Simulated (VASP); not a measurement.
Wanted: the native input for a VASP 6.6.1 run.

```
Task                   : single point
Functional             : PBE
Potentials or basis    : VASP PAW PBE potentials, release 64 (Ti_sv, Fe)
Cutoff                 : 600 eV
k mesh                 : 2 × 2 × 2, shifted
Occupations            : gaussian, width 0.1 eV
Spin                   : collinear spin, ferrimagnetic start
Starting moments       : [-0.47, 2.19, 2.59, 2.59, 2.19] μB
Dipole correction      : no
Further INCAR settings : ALGO = Normal; EDIFF = 1e-06; NBANDS = 34; ISYM = 0
```

The structure of TiFe4 lies in POSCAR:

```
TiFe4
1.0
    0.0000000000      1.7879490000      9.4368986093
    1.7812670356      0.0000000000      9.4368986093
    1.7812670356      1.7879490000      0.0000000000
Ti Fe
1 4
Direct
    0.0000000000      0.0000000000      0.0000000000
    0.3909085000      0.3909085000      0.6090915000
    0.7997525000      0.7997525000      0.2002475000
    0.2002475000      0.2002475000      0.7997525000
    0.6090915000      0.6090915000      0.3909085000
```

The input as run:

INCAR

```
SYSTEM = TiFe4
PREC = Accurate
ENCUT = 600
EDIFF = 1E-6
ISMEAR = 0
SIGMA = 0.1
LREAL = .FALSE.
LASPH = .TRUE.
NELM = 200
ALGO = Normal
ISIF = 2
LWAVE = .FALSE.
LCHARG = .TRUE.
ISPIN = 2
MAGMOM = -0.47 2.19 2.59 2.59 2.19
LORBIT = 11
LMAXMIX = 4
GGA = PE
LELF = .TRUE.
LVHAR = .TRUE.
NBANDS = 34
ISYM = 0
GGA_COMPAT = .FALSE.
```

KPOINTS

```
Automatic mesh
0
Gamma
  2 2 2
  0 0 0.5
```

Potentials or basis: VASP PAW PBE potentials, release 64 (Ti_sv, Fe).

Run with:

```console
$ cat potpaw_PBE.64/Ti_sv/POTCAR potpaw_PBE.64/Fe/POTCAR > POTCAR
$ mpirun -np 1 vasp_std > vasp.out
```

Results of the run:

| Quantity | Value |
| --- | --- |
| Pressure | -11.1 GPa |
| Largest force | 0.710 eV/Å |
| Net moment | 2.05 μB per cell |
| Site moments | Ti -0.61; Fe +0.39, +0.95, +1.05 (each value once) μB |
| Valence electrons inside the program's atomic spheres | Ti 10.43; Fe 7.29, 7.25 (each value once) |

Caveat: the k points lie up to 1.26 Å⁻¹ apart, too coarse for converged energies, forces and pressures.

Wall time 13 min on 1 thread of Intel Xeon 8481C, on a shared host, peak memory 0.47 GiB.
